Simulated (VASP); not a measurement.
# HfSi (zincblende type) (F-43m) in VASP: further runs

The runs below take HfSi (zincblende type) through single point, relaxation of cell and atoms, with PBE.

Program: VASP 6.6.1. These are calculated values, not measurements. Logs are shortened: lines on timing, memory, paths and dates and some standing lists are left out, and cuts for length are marked.

### Step 1. The cell of the first run

Symmetry: F-43m, No. 216, cubic system. The conventional cell has a = 5.787 Å, b = 5.787 Å, c = 5.787 Å, α = 90.00°, β = 90.00°, γ = 90.00°. Hf (site symmetry -43m) has 4 Si at 2.51 Å within 3.3 Å. Si (site symmetry -43m) has 4 Hf at 2.51 Å within 3.3 Å.

### Step 2. Single point, PBE

INCAR reads:

```
SYSTEM = HfSi
ALGO     = Normal         ! electronic algorithm
EDIFF    = 1E-6           ! SCF threshold, eV
ENCUT    = 520            ! plane-wave cutoff, eV
GGA      = PE             ! functional
ISIF     = 2              ! what is computed and relaxed
ISMEAR   = -1             ! smearing method
LASPH    = .TRUE.         ! aspherical terms in the spheres
LCHARG   = .FALSE.        ! write CHGCAR
LREAL    = .FALSE.        ! projectors in reciprocal space
LWAVE    = .FALSE.        ! write WAVECAR
NBANDS   = 14             ! bands
NELM     = 80             ! most SCF steps
PREC     = Accurate       ! precision mode
SIGMA    = 0.1            ! smearing width, eV
```

KPOINTS reads:

```
k-points
0
G
  11 11 11
  0 0 0
```

POSCAR reads:

```
HfSi
1.0
    0.0000000000      2.8936757278      2.8936757278
    2.8936757278      0.0000000000      2.8936757278
    2.8936757278      2.8936757278      0.0000000000
Hf Si
1 1
Direct
    0.0000000000      0.0000000000      0.0000000000
    0.2500000000      0.2500000000      0.2500000000
```

Potentials or basis: VASP PAW PBE potentials, release 64 (Hf_pv, Si).

Run with:

```
$ cat potpaw_PBE.64/Hf_pv/POTCAR potpaw_PBE.64/Si/POTCAR > POTCAR
$ mpirun -np 1 vasp_std > vasp.out
```

OUTCAR:

```text
SYSTEM = HfSi
   EDIFF = 1E-6
   ENCUT = 520
   GGA = PE
   ISIF = 2
   ISMEAR = -1
   LASPH = .TRUE.
   LREAL = .FALSE.
   NELM = 80
   PREC = Accurate

 ion  position               nearest neighbor table
   1  0.000  0.000  0.000-   2 2.51   2 2.51   2 2.51   2 2.51
   2  0.250  0.250  0.250-   1 2.51   1 2.51   1 2.51   1 2.51

  LATTYP: Found a face centered cubic cell.
 ALAT       =     5.7873514556

  Lattice vectors:

 A1 = (   0.0000000000,   2.8936757278,   2.8936757278)
 A2 = (   2.8936757278,   0.0000000000,   2.8936757278)
 A3 = (   2.8936757278,   2.8936757278,   0.0000000000)

Analysis of symmetry for initial positions (statically):
=====================================================================
 Subroutine PRICEL returns:
 Original cell was already a primitive cell.

 Routine SETGRP: Setting up the symmetry group for a
 face centered cubic supercell.

 Subroutine GETGRP returns: Found 24 space group operations
 (whereof 24 operations were pure point group operations)
 out of a pool of 48 trial point group operations.

The static configuration has the point symmetry T_d .

Analysis of symmetry for dynamics (positions and initial velocities):
=====================================================================
 Subroutine PRICEL returns:
 Original cell was already a primitive cell.

 Routine SETGRP: Setting up the symmetry group for a
 face centered cubic supercell.

 Subroutine GETGRP returns: Found 24 space group operations
 (whereof 24 operations were pure point group operations)
 out of a pool of 48 trial point group operations.

The dynamic configuration has the point symmetry T_d .

 Subroutine INISYM returns: Found 24 space group operations
 (whereof 24 operations are pure point group operations),
 and found     1 'primitive' translations

----------------------------------------------------------------------------------------

                                     Primitive cell

  volume of cell :      48.4596

  direct lattice vectors                    reciprocal lattice vectors
     0.000000000  2.893675728  2.893675728    -0.172790612  0.172790612  0.172790612
     2.893675728  0.000000000  2.893675728     0.172790612 -0.172790612  0.172790612
     2.893675728  2.893675728  0.000000000     0.172790612  0.172790612 -0.172790612

  length of vectors
     4.092275459  4.092275459  4.092275459     0.299282119  0.299282119  0.299282119

  position of ions in fractional coordinates (direct lattice)
     0.000000000  0.000000000  0.000000000
     0.250000000  0.250000000  0.250000000

[... 87 lines left out ...]
   NELECT =      14.0000    total number of electrons
   NUPDOWN=      -1.0000    fix difference up-down
   EMIN   =  10.00;   EMAX   =-10.00  energy-range for DOS
   EFERMI =   0.00;   METHOD = LEGACY
   ISMEAR =    -1;   SIGMA  =   0.10  broadening in eV -4-tet -1-fermi 0-gaus
   EFERMI_NEDOS =   21; number of points for ismear=-14 and -15
   IALGO  =     38    algorithm
   IMIX   =      4    mixing-type and parameters
     AMIX     =   0.40;   BMIX     =  1.00
     AMIX_MAG =   1.60;   BMIX_MAG =  1.00
  volume/ion in A,a.u.               =      24.23       163.51
  Fermi-wavevector in a.u.,A,eV,Ry     =   1.082242  2.045141 15.935788  1.171247
  Thomas-Fermi vector in A             =   2.218278
   LORBIT       =      0    0 simple, 1 ext, 2 COOP (PROOUT), +10 PAW based schemes
   GGA     = PE    functional components
   LHFCALC =     F    Hartree Fock is set to
   AEXX    =    0.0000 exact exchange contribution
   IVDW    =     0    specifies the selected vdW correction
   LEPSILON=     F    determine dielectric tensor
   LRPA    =     F    only Hartree local field effects (RPA)
 non-spin polarized calculation
  energy-cutoff  :      520.00
  volume of cell :       48.46
 maximum number of plane-waves:      1321
   NGX = 15   NGY = 15   NGZ = 15

 number of electron      14.0000002 magnetization

 Free energy of the ion-electron system (eV)
  ---------------------------------------------------
  ext. energy  EPLUGINS =         0.00000000
  ---------------------------------------------------
  free energy    TOTEN  =       -14.11921899 eV

  energy without entropy =      -14.08649973  energy(sigma->0) =      -14.10285936

 E-fermi :   3.5872     XC(G=0):  -9.7035

 val. band max:        3.5582073903   @ k =  -0.4545   0.4545   0.0000
 cond. band min:       3.6029488968   @ k =   0.4545   0.4545   0.0000
 fundamental gap:      0.0447415065
 Fermi energy:         3.5872295994

 k-point     1 :       0.0000    0.0000    0.0000
  band No.  band energies     occupation
      1     -26.9714      2.00000
      2     -26.9714      2.00000
      3     -26.9714      2.00000
      4      -5.0910      2.00000
      5       2.1124      2.00000
      6       2.1124      2.00000
      7       2.1124      2.00000
      8       5.3681      0.00000
      9       5.3681      0.00000
     10       8.2975      0.00000
     11      10.8457      0.00000
     12      10.8457      0.00000
     13      10.8457      0.00000
     14      13.2638      0.00000
[... 377 lines left out ...]
      1     -27.0077      2.00000
      2     -26.9868      2.00000
      3     -26.9767      2.00000
      4      -4.0775      2.00000
      5       1.1646      2.00000
      6       2.2437      2.00000
      7       2.5536      1.99994
      8       4.7965      0.00001
      9       5.7168      0.00000
     10       7.3727      0.00000
     11       9.3862      0.00000
     12      10.8309      0.00000
     13      11.3691      0.00000
     14      11.4282      0.00000

 [... further k-points ...]

------------------------ aborting loop because EDIFF is reached ----------------------------------------

  FORCE on cell =-STRESS in cart. coord.  units (eV):
  Direction    XX          YY          ZZ          XY          YZ          ZX
  --------------------------------------------------------------------------------------
  -------------------------------------------------------------------------------------
  Total        3.3226056      3.3226056      3.3226056     -0.0000000      0.0000000     -0.0000000
  in kB      109.8524633    109.8524633    109.8524633     -0.0000000      0.0000000     -0.0000000
  external PRESSURE =     109.8524633 kB  Pullay stress =       0.0000000 kB

 VOLUME and BASIS-vectors are now :
 -----------------------------------------------------------------------------
  energy-cutoff  :      520.00
  volume of cell :       48.46
      direct lattice vectors                 reciprocal lattice vectors
     0.000000000  2.893675728  2.893675728    -0.172790612  0.172790612  0.172790612
     2.893675728  0.000000000  2.893675728     0.172790612 -0.172790612  0.172790612
     2.893675728  2.893675728  0.000000000     0.172790612  0.172790612 -0.172790612

 POSITION                                       TOTAL-FORCE (eV/Angst)
 -----------------------------------------------------------------------------------
      0.00000      0.00000      0.00000        -0.000000     -0.000000     -0.000000
      1.44684      1.44684      1.44684         0.000000      0.000000      0.000000
 -----------------------------------------------------------------------------------
    total drift:                               -0.000000     -0.000000     -0.000000

  FREE ENERGIE OF THE ION-ELECTRON SYSTEM (eV)
  ---------------------------------------------------
  free  energy   TOTEN  =       -14.1192189869 eV

  energy  without entropy=      -14.0864997271  energy(sigma->0) =      -14.10285936
```

OSZICAR:

```text
N       E                     dE             d eps       ncg     rms          rms(c)
DAV:   1     0.272435909465E+02    0.27244E+02   -0.68317E+03  1576   0.865E+02
DAV:   2    -0.141276229550E+02   -0.41371E+02   -0.38809E+02  2030   0.177E+02
DAV:   3    -0.155536859598E+02   -0.14261E+01   -0.14189E+01  2090   0.235E+01
DAV:   4    -0.155695839371E+02   -0.15898E-01   -0.15896E-01  1886   0.318E+00
DAV:   5    -0.155698586358E+02   -0.27470E-03   -0.27469E-03  2168   0.389E-01    0.446E+01
DAV:   6    -0.141675400062E+02    0.14023E+01   -0.27108E+00  1760   0.813E+00    0.274E+01
DAV:   7    -0.141558810574E+02    0.11659E-01   -0.84057E-01  2060   0.484E+00    0.489E+00
DAV:   8    -0.141217425835E+02    0.34138E-01   -0.22634E-01  1712   0.239E+00    0.130E+00
DAV:   9    -0.141191914876E+02    0.25511E-02   -0.16702E-02  1748   0.802E-01    0.463E-01
DAV:  10    -0.141192112609E+02   -0.19773E-04   -0.60650E-04  2102   0.146E-01    0.197E-01
DAV:  11    -0.141192227421E+02   -0.11481E-04   -0.34145E-05  1892   0.411E-02    0.149E-01
DAV:  12    -0.141192190623E+02    0.36798E-05   -0.74274E-06  2048   0.168E-02    0.132E-02
DAV:  13    -0.141192189869E+02    0.75389E-07   -0.77936E-07  1048   0.570E-03
   1 F= -.14119219E+02 E0= -.14102859E+02  d E =-.327193E-01
```

stdout:

```text
POSCAR found type information on POSCAR HfSi
 POSCAR found :  2 types and       2 ions
 scaLAPACK will be used
 LDA part: xc-table for (Slater+PW92), standard interpolation
 POSCAR, INCAR and KPOINTS ok, starting setup
 FFT: planning ... GRIDC
 FFT: planning ... GRID_SOFT
 FFT: planning ... GRID
 WAVECAR not read
 entering main loop
```

It took 30 s on 1 thread of Intel Xeon 8259CL, shared host; peak memory 0.19 GiB.

What came out:

```yaml
Free_energy: -14.1192 eV
Pressure: 11.0 GPa
Band_gap_on_the_k_mesh: zero (bands 7 and 8 overlap by 0.06 eV)
```

Caveat: the cell stands under pressure; spin-orbit coupling is left out, which moves the levels of the heavy elements.

[end of part 1 of 2]
